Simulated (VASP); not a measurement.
# Ti6InO16 (a cell with a defect) in VASP: further runs

Ti6InO16 (a cell with a defect) is run at these levels: PBE; tasks: single point.

Everything below comes from runs of VASP 6.6.1. Logs are shortened: lines on timing, memory, paths and dates and some standing lists are left out, and cuts for length are marked.

**1. The cell of the first run**

The cell holds a defect, 23 atoms: a = 6.567 Å, b = 6.567 Å, c = 5.927 Å, α = 90.00°, β = 90.00°, γ = 90.00°.

**2. Single point, PBE, collinear spin**

File INCAR:

```
SYSTEM = Ti6InO16
ALGO = Normal
EDIFF = 1E-6
ENCUT = 520
GGA = PE
GGA_COMPAT = .FALSE.
ISIF = 2
ISMEAR = -1
ISPIN = 2
LASPH = .TRUE.
LCHARG = .TRUE.
LELF = .TRUE.
LMAXMIX = 4
LORBIT = 11
LREAL = .FALSE.
LVHAR = .TRUE.
LWAVE = .FALSE.
MAGMOM = 0 -0.01 0 0 -0.03 -0.01 0 0.14 0.01 0 0.01 0.39 0.05 0 0 0.07 0 0.02 0 0.31 0.03 0 0
NBANDS = 112
NELECT = 185.0
NELM = 200
NUPDOWN = 1.0
PREC = Accurate
SIGMA = 0.01
```

File KPOINTS:

```
k-points
0
G
  1 1 1
  0 0 0
```

File POSCAR:

```
Ti6InO16
1.0
    4.6435389800      4.6435389800      0.0000000000
   -4.6435389800      4.6435389800      0.0000000000
    0.0000000000      0.0000000000      5.9273749100
Ti O In
6 16 1
Direct
   -0.0412143628      0.4914039722      0.0482019451
    0.5014201474     -0.0070239531      0.0458142102
   -0.0048621321      0.0263076288      0.2930850547
    0.0421580396      0.5063076912      0.5215571896
    0.4968141777     -0.0067317191      0.5492483687
    0.0042125198     -0.0263264722      0.7928656566
    0.1784564539      0.4848290301      0.2339221023
    0.7070566252      0.0279022101      0.2578434844
   -0.0187731815      0.1939690835     -0.0217603917
    0.5372881569      0.7329182580     -0.0193218755
   -0.0190307437      0.7930169243      0.0159468570
    0.5375604707      0.2491866667     -0.0911086287
    0.2801955589      0.0270808538      0.2231701251
    0.7912839788      0.4839619113      0.2698415444
    0.1999812005      0.5186769209      0.7623698633
    0.7282245319     -0.0338054662      0.7068677220
    0.0173334391      0.2053850531      0.5168751845
    0.4562542727      0.7391215008      0.4573270699
    0.0169896280      0.8032138884      0.4701052392
    0.4552852919      0.2745315600      0.4977825842
    0.2876477415     -0.0265145831      0.7650737584
    0.8271701856      0.5145090868      0.7307912973
    0.5153238748      0.5238107208      0.7155570661
```

Potentials or basis: VASP PAW PBE potentials, release 64 (Ti_sv, O, In_d).

Started as:

```
$ cat potpaw_PBE.64/Ti_sv/POTCAR potpaw_PBE.64/O/POTCAR potpaw_PBE.64/In_d/POTCAR > POTCAR
$ mpirun -np 1 vasp_gam > vasp.out
```

OUTCAR:

```text
SYSTEM = Ti6InO16
   EDIFF = 1E-6
   ENCUT = 520
   GGA = PE
   ISIF = 2
   ISMEAR = -1
   ISPIN = 2
   LASPH = .TRUE.
   LORBIT = 11
   LREAL = .FALSE.
   NELECT = 185.0
   NELM = 200
   NUPDOWN = 1.0
   PREC = Accurate

 ion  position               nearest neighbor table
   1  0.959  0.491  0.048-  14 1.71   7 1.82  11 2.00   9 2.00  22 2.08  15 2.33   4 2.86
   2  0.501  0.993  0.046-  10 1.77  13 1.81   8 1.86  12 1.88  21 2.18
   3  0.995  0.026  0.293-  17 1.78  19 1.81   8 1.90  13 1.92   9 2.17  11 2.25
   4  0.042  0.506  0.522-  15 1.77  22 1.88   7 1.93  19 1.98  17 1.98  14 2.23   1 2.86  23 3.32

   5  0.497  0.993  0.549-  18 1.78  16 1.79  21 1.88  20 1.89   8 2.22  13 2.41  23 3.24
   6  0.004  0.974  0.793-  11 1.78   9 1.82  21 1.87  16 1.88  19 2.22  17 2.24
   7  0.178  0.485  0.234-   1 1.82   4 1.93
   8  0.707  0.028  0.258-   2 1.86   3 1.90   5 2.22
   9  0.981  0.194  0.978-   6 1.82   1 2.00   3 2.17
  10  0.537  0.733  0.981-   2 1.77  23 2.09
  11  0.981  0.793  0.016-   6 1.78   1 2.00   3 2.25
  12  0.538  0.249  0.909-   2 1.88  23 2.14
  13  0.280  0.027  0.223-   2 1.81   3 1.92   5 2.41
  14  0.791  0.484  0.270-   1 1.71   4 2.23
  15  0.200  0.519  0.762-   4 1.77  23 2.09   1 2.33
  16  0.728  0.966  0.707-   5 1.79   6 1.88
  17  0.017  0.205  0.517-   3 1.78   4 1.98   6 2.24
  18  0.456  0.739  0.457-   5 1.78  23 2.12
  19  0.017  0.803  0.470-   3 1.81   4 1.98   6 2.22
  20  0.455  0.275  0.498-   5 1.89  23 2.12
  21  0.288  0.973  0.765-   6 1.87   5 1.88   2 2.18
  22  0.827  0.515  0.731-   4 1.88  23 2.05   1 2.08
  23  0.515  0.524  0.716-  22 2.05  15 2.09  10 2.09  18 2.12  20 2.12  12 2.14   5 3.24   4 3.32

  LATTYP: Found a simple tetragonal cell.
 ALAT       =     6.5669558029
 C/A-ratio  =     0.9026061828

  Lattice vectors:

 A1 = (   4.6435389800,   4.6435389800,   0.0000000000)
 A2 = (  -4.6435389800,   4.6435389800,   0.0000000000)
 A3 = (   0.0000000000,   0.0000000000,   5.9273749100)

Analysis of symmetry for initial positions (statically):
=====================================================================
 Subroutine PRICEL returns:
 Original cell was already a primitive cell.

 Routine SETGRP: Setting up the symmetry group for a
 simple tetragonal supercell.

 Subroutine GETGRP returns: Found  1 space group operations
 (whereof  1 operations were pure point group operations)
 out of a pool of 16 trial point group operations.

The static configuration has the point symmetry C_1 .

Analysis of symmetry for dynamics (positions and initial velocities):
=====================================================================
 Subroutine PRICEL returns:
 Original cell was already a primitive cell.

 Routine SETGRP: Setting up the symmetry group for a
 simple tetragonal supercell.

 Subroutine GETGRP returns: Found  1 space group operations
 (whereof  1 operations were pure point group operations)
 out of a pool of 16 trial point group operations.

The dynamic configuration has the point symmetry C_1 .

Analysis of structural, dynamic, and magnetic symmetry:
=====================================================================
 Subroutine PRICEL returns:
 Original cell was already a primitive cell.

 Routine SETGRP: Setting up the symmetry group for a
 simple tetragonal supercell.

 Subroutine GETGRP returns: Found  1 space group operations
 (whereof  1 operations were pure point group operations)
 out of a pool of 16 trial point group operations.

The overall configuration has the point symmetry C_1 .

 Subroutine INISYM returns: Found  1 space group operations
 (whereof  1 operations are pure point group operations),
 and found     1 'primitive' translations

----------------------------------------------------------------------------------------

                                     Primitive cell

  volume of cell :     255.6175

  direct lattice vectors                    reciprocal lattice vectors
     4.643538980  4.643538980  0.000000000     0.107676495  0.107676495  0.000000000
    -4.643538980  4.643538980  0.000000000    -0.107676495  0.107676495  0.000000000
     0.000000000  0.000000000  5.927374910     0.000000000  0.000000000  0.168708748

  length of vectors
     6.566955803  6.566955803  5.927374910     0.152277559  0.152277559  0.168708748

[... 86 lines left out ...]
   NGX,Y,Z   is equivalent  to a cutoff of  12.66, 12.66, 13.46 a.u.
   NGXF,Y,Z  is equivalent  to a cutoff of  25.32, 25.32, 26.93 a.u.
 SYSTEM =  Ti6InO16
   PREC   = accura    normal or accurate (medium, high low for compatibility)
   ISTART =      0    job   : 0-new  1-cont  2-samecut
   ICHARG =      2    charge: 1-file 2-atom 10-const
   ISPIN  =      2    spin polarized calculation?
   LNONCOLLINEAR =      F non collinear calculations
   LSORBIT =      F    spin-orbit coupling
   LASPH  =      T    aspherical Exc in radial PAW
   ENCUT  =  520.0 eV  38.22 Ry    6.18 a.u.  12.21 12.21 11.02*2*pi/ulx,y,z
   NELM   =    200;   NELMIN=  2; NELMDL= -5     # of ELM steps
   EDIFF  = 0.1E-05   stopping-criterion for ELM
   LREAL  =      F    real-space projection
   EDIFFG = 0.1E-04   stopping-criterion for IOM
   NSW    =      0    number of steps for IOM
   IBRION =     -1    ionic relax: 0-MD 1-quasi-New 2-CG
   NFREE  =      0    steps in history (QN), initial steepest desc. (CG)
   ISIF   =      2    stress and relaxation
   ISYM   =      2    0-nonsym 1-usesym 2-fastsym
   POTIM  = 0.5000    time-step for ionic-motion
   TEBEG  =    0.0;   TEEND  =   0.0 temperature during run
   PSTRESS=    0.0 pullay stress
   NELECT =     185.0000    total number of electrons
   NUPDOWN=       1.0000    fix difference up-down
   EMIN   =  10.00;   EMAX   =-10.00  energy-range for DOS
   EFERMI =   0.00;   METHOD = LEGACY
   ISMEAR =    -1;   SIGMA  =   0.01  broadening in eV -4-tet -1-fermi 0-gaus
   EFERMI_NEDOS =   21; number of points for ismear=-14 and -15
   IALGO  =     38    algorithm
   IMIX   =      4    mixing-type and parameters
     AMIX     =   0.40;   BMIX     =  1.00
     AMIX_MAG =   1.60;   BMIX_MAG =  1.00
  volume/ion in A,a.u.               =      11.11        75.00
  Fermi-wavevector in a.u.,A,eV,Ry     =   1.469835  2.777585 29.394224  2.160415
  Thomas-Fermi vector in A             =   2.585164
   LORBIT       =     11    0 simple, 1 ext, 2 COOP (PROOUT), +10 PAW based schemes
   GGA     = PE    functional components
   LHFCALC =     F    Hartree Fock is set to
   AEXX    =    0.0000 exact exchange contribution
   IVDW    =     0    specifies the selected vdW correction
   LEPSILON=     F    determine dielectric tensor
   LRPA    =     F    only Hartree local field effects (RPA)
 spin polarized calculation
  energy-cutoff  :      520.00
  volume of cell :      255.62
 maximum number of plane-waves:      3432
 NGX is ok and might be reduce to    50
   NGX = 25   NGY = 25   NGZ = 23

 number of electron     185.0000002 magnetization       1.0000004

 Free energy of the ion-electron system (eV)
  ---------------------------------------------------
  ext. energy  EPLUGINS =         0.00000000
  ---------------------------------------------------
  free energy    TOTEN  =      -163.26975548 eV

  energy without entropy =     -163.26975548  energy(sigma->0) =     -163.26975548

 E-fermi :   4.2926     XC(G=0): -11.1145

 val. band max:        4.0649368676   @ k =   0.0000   0.0000   0.0000
 cond. band min:       4.5177014152   @ k =   0.0000   0.0000   0.0000
 fundamental gap:      0.4527645476
 Fermi energy:         4.3333192989

 spin component 1

 k-point     1 :       0.0000    0.0000    0.0000
  band No.  band energies     occupation
      1     -52.6321      1.00000
      2     -52.5286      1.00000
      3     -52.3429      1.00000
      4     -51.9793      1.00000
      5     -51.9167      1.00000
      6     -51.9103      1.00000
[... 96 lines left out ...]
    103       7.8375      0.00000
    104       8.0945      0.00000
 Fermi energy:         4.2926168689

 spin component 2

 k-point     1 :       0.0000    0.0000    0.0000
  band No.  band energies     occupation
      1     -52.6334      1.00000
      2     -52.5300      1.00000
      3     -52.3452      1.00000
      4     -52.0018      1.00000
      5     -51.9351      1.00000
      6     -51.9112      1.00000
[... 96 lines left out ...]
    103       7.8402      0.00000
    104       8.1024      0.00000
 [bands above 104 left out]

------------------------ aborting loop because EDIFF is reached ----------------------------------------

  FORCE on cell =-STRESS in cart. coord.  units (eV):
  Direction    XX          YY          ZZ          XY          YZ          ZX
  --------------------------------------------------------------------------------------
  -------------------------------------------------------------------------------------
  Total       59.9394627     59.5953087     58.7370694      4.0503170     -0.2359041     -0.8661265
  in kB      375.6927753    373.5356629    368.1563300     25.3868617     -1.4786160     -5.4287686
  external PRESSURE =     372.4615894 kB  Pullay stress =       0.0000000 kB

 VOLUME and BASIS-vectors are now :
 -----------------------------------------------------------------------------
  energy-cutoff  :      520.00
  volume of cell :      255.62
      direct lattice vectors                 reciprocal lattice vectors
     4.643538980  4.643538980  0.000000000     0.107676495  0.107676495  0.000000000
    -4.643538980  4.643538980  0.000000000    -0.107676495  0.107676495  0.000000000
     0.000000000  0.000000000  5.927374910     0.000000000  0.000000000  0.168708748

 POSITION                                       TOTAL-FORCE (eV/Angst)
 -----------------------------------------------------------------------------------
      2.17030      6.73401      0.28571         0.040445      0.043116     -0.143204
     -2.28256      6.93929      0.27156        -0.035351      0.033509     -0.016202
      4.49880      4.74312      1.73722         0.006214     -0.012644     -0.078863
     -2.15530      2.54682      3.09146        -0.016410     -0.028620     -0.018003
     -2.30530      6.91926      3.25560        -0.042537      0.030876     -0.031854
     -4.50173      4.54085      4.69961        -0.011891      0.006197     -0.077897
[... 15 lines left out ...]
      1.45185      6.23014      4.33167        -0.007338      0.000745      0.005200
     -0.03941      4.82526      4.24138         0.002721      0.002372      0.003218
 -----------------------------------------------------------------------------------
    total drift:                               -0.001266      0.000043     -0.000424

  FREE ENERGIE OF THE ION-ELECTRON SYSTEM (eV)
  ---------------------------------------------------
  free  energy   TOTEN  =      -163.2697554846 eV

  energy  without entropy=     -163.2697554846  energy(sigma->0) =     -163.26975548

 total charge

# of ion       s       p       d       tot
------------------------------------------
    1        2.244   6.320   2.067  10.631
    2        2.245   6.328   2.106  10.679
    3        2.245   6.324   2.025  10.595
    4        2.238   6.333   1.968  10.540
    5        2.242   6.331   2.106  10.679
    6        2.247   6.328   2.044  10.619
[... 15 lines left out ...]
   22        1.568   3.562   0.000   5.130
   23        0.647   0.801  10.133  11.581
--------------------------------------------------
tot         39.374  95.003  22.451 156.828

 magnetization (x)

# of ion       s       p       d       tot
------------------------------------------
    1        0.000   0.001  -0.001  -0.000
    2       -0.001   0.004  -0.022  -0.019
    3       -0.000  -0.000  -0.001  -0.001
    4       -0.000  -0.000  -0.002  -0.002
    5       -0.001   0.003  -0.027  -0.025
    6        0.000   0.000  -0.001  -0.001
[... 15 lines left out ...]
   22       -0.000   0.001   0.000   0.001
   23       -0.005  -0.007   0.006  -0.006
--------------------------------------------------
tot          0.007   0.883  -0.049   0.842
```

Run time: 3.4 min. Hardware: 1 thread of Intel Xeon 8481C, shared host; peak memory 0.41 GiB.

What came out:

| Item | Value |
| --- | --- |
| Free energy | -163.2698 eV |
| Largest force | 0.155 eV/Å |
| Net moment | 1.00 μB per cell |
| Site moments | Ti -0.00, -0.02, -0.03 (each value once); O +0.02, +0.01, +0.00, +0.03, +0.34, +0.04, -0.00, +0.42 (each value once); In -0.01 μB |
| Valence electrons inside the program's atomic spheres | Ti 10.63, 10.68, 10.60, 10.54, 10.62 (each value once); O 5.07, 5.12, 5.11, 5.09, 5.01, 5.06, 5.13, 4.98 (each value once); In 11.58 |

Forces in eV/Å, atoms in the order of the input:
```
Ti   0.040  0.043 -0.143
Ti  -0.035  0.034 -0.016
Ti   0.006 -0.013 -0.079
Ti  -0.016 -0.029 -0.018
Ti  -0.043  0.031 -0.032
Ti  -0.012  0.006 -0.078
O    0.056  0.048 -0.008
O   -0.004  0.003  0.032
O   -0.046  0.036  0.028
O    0.065 -0.038  0.006
O    0.039 -0.048  0.064
O   -0.016  0.025 -0.007
O   -0.021 -0.006  0.031
O   -0.068 -0.075  0.103
O    0.009  0.013  0.066
O    0.021 -0.001  0.019
O   -0.033  0.041  0.058
O    0.030 -0.060 -0.058
O    0.034 -0.030  0.031
O   -0.020  0.003 -0.031
O    0.018  0.013  0.025
O   -0.007  0.001  0.005
In   0.003  0.002  0.003
```

Caveat: the k points lie up to 1.06 Å⁻¹ apart, too coarse for converged energies, forces and pressures; the cell carries a net charge on a neutralising background, which shifts energy and pressure; the cell is charged against a uniform background, so pressure and absolute levels hang on convention; spin-orbit coupling is left out, which moves the levels of the heavy elements; the total moment is fixed, so each spin has its own Fermi level and the state may be an excited one.

**3. Single point, PBE, collinear spin**

File INCAR:

```
  PREC = Accurate
  ENCUT = 520
  EDIFF = 1E-6
  ISMEAR = -1
  SIGMA = 0.01
  LREAL = F
  LASPH = T
  NELM = 200
  ALGO = Normal
  ISIF = 2
  LWAVE = F
  LCHARG = T
  ISPIN = 2
  MAGMOM = 0 -0.01 0 0 -0.03 -0.01 0 0.14 0.01 0 0.01 0.39 0.05 0 0 0.07 0 0.02 0 0.31 0.03 0 0
  LORBIT = 11
  NUPDOWN = 1.0
  LMAXMIX = 4
  GGA = PE
  LELF = T
  LVHAR = T
  NBANDS = 112
  NELECT = 185.0
  GGA_COMPAT = F
```

File KPOINTS:

```
Automatic mesh
0
Gamma
  1 1 1
```

File POSCAR:

```
Ti6InO16
1.0
    4.6435389800      4.6435389800      0.0000000000
   -4.6435389800      4.6435389800      0.0000000000
    0.0000000000      0.0000000000      5.9273749100
Ti O In
6 16 1
Direct
   -0.0458166715      0.4968450809      0.0242434471
    0.5008066068     -0.0039327763      0.0463883261
   -0.0091885737      0.0159222309      0.2982348893
    0.0504196263      0.5049742255      0.5536931694
    0.4954800659     -0.0222715908      0.5446163013
    0.0041316548     -0.0145754133      0.7950119693
    0.1716926472      0.4841409773      0.2324747499
    0.7088066912      0.0120501842      0.2660673610
   -0.0198370253      0.1970044839     -0.0167310152
    0.5473000250      0.7349640037     -0.0205499065
   -0.0145392340      0.7955687496      0.0111963561
    0.5473339431      0.2627520745     -0.0426986657
    0.2761304482      0.0202846364      0.2201765570
    0.7957590140      0.4885732649      0.2644042302
    0.2111568362      0.5070658414      0.7817570291
    0.7238801084     -0.0209393095      0.7137169597
    0.0173119038      0.2033986371      0.5128106533
    0.4520636112      0.7295452918      0.4464131323
    0.0215660944      0.8009165027      0.4843737816
    0.4432375843      0.2587780581      0.4628335548
    0.2916033452     -0.0150679256      0.7654487980
    0.8271564030      0.5064809427      0.7321984970
    0.4824284903      0.4937095413      1.1969679846
```

Potentials or basis: VASP PAW PBE potentials, release 64 (Ti_sv, O, In_d).

Started as:

```
$ cat potpaw_PBE.64/Ti_sv/POTCAR potpaw_PBE.64/O/POTCAR potpaw_PBE.64/In_d/POTCAR > POTCAR
$ mpirun -np 1 vasp_gam > vasp.out
```

Run time: 4.8 min. Hardware: 1 thread of Intel Xeon (Emerald Rapids), shared host; peak memory 0.41 GiB.

It converged, with:

| Item | Value |
| --- | --- |
| Free energy | -163.1970 eV |
| Largest force | 0.151 eV/Å |
| Net moment | 1.00 μB per cell |
| Site moments | Ti -0.00, -0.02, -0.01, -0.03 (each value once); O +0.03, +0.01, +0.00, +0.02, +0.18, +0.10, +0.48 (each value once); In -0.01 μB |
| Valence electrons inside the program's atomic spheres | Ti 10.54, 10.68, 10.62, 10.63, 10.66, 10.61; O 5.12, 5.13, 5.08, 5.02, 5.10, 5.11, 5.06, 4.96 (each value once); In 11.55 |

Forces in eV/Å, atoms in the order of the input:
```
Ti   0.045  0.027 -0.011
Ti  -0.010  0.020 -0.022
Ti   0.027  0.020 -0.073
Ti  -0.025 -0.043 -0.142
Ti  -0.053  0.019  0.001
Ti   0.015  0.000 -0.060
O   -0.008 -0.010  0.009
O   -0.026 -0.021  0.019
O   -0.034  0.031  0.031
O    0.039 -0.012 -0.039
O    0.017 -0.022  0.050
O    0.000  0.018 -0.046
O   -0.020 -0.010  0.014
O   -0.018 -0.025  0.081
O    0.068  0.075  0.106
O    0.016  0.013  0.022
O   -0.031  0.044  0.044
O    0.041 -0.064 -0.016
O    0.033 -0.020  0.025
O   -0.023  0.007  0.008
O    0.005  0.008  0.016
O   -0.058 -0.050 -0.014
In   0.000 -0.005 -0.003
```

Caveat: the k points lie up to 1.06 Å⁻¹ apart, too coarse for converged energies, forces and pressures; the cell carries a net charge on a neutralising background, which shifts energy and pressure; the cell is charged against a uniform background, so pressure and absolute levels hang on convention; spin-orbit coupling is left out, which moves the levels of the heavy elements; the total moment is fixed, so each spin has its own Fermi level and the state may be an excited one.
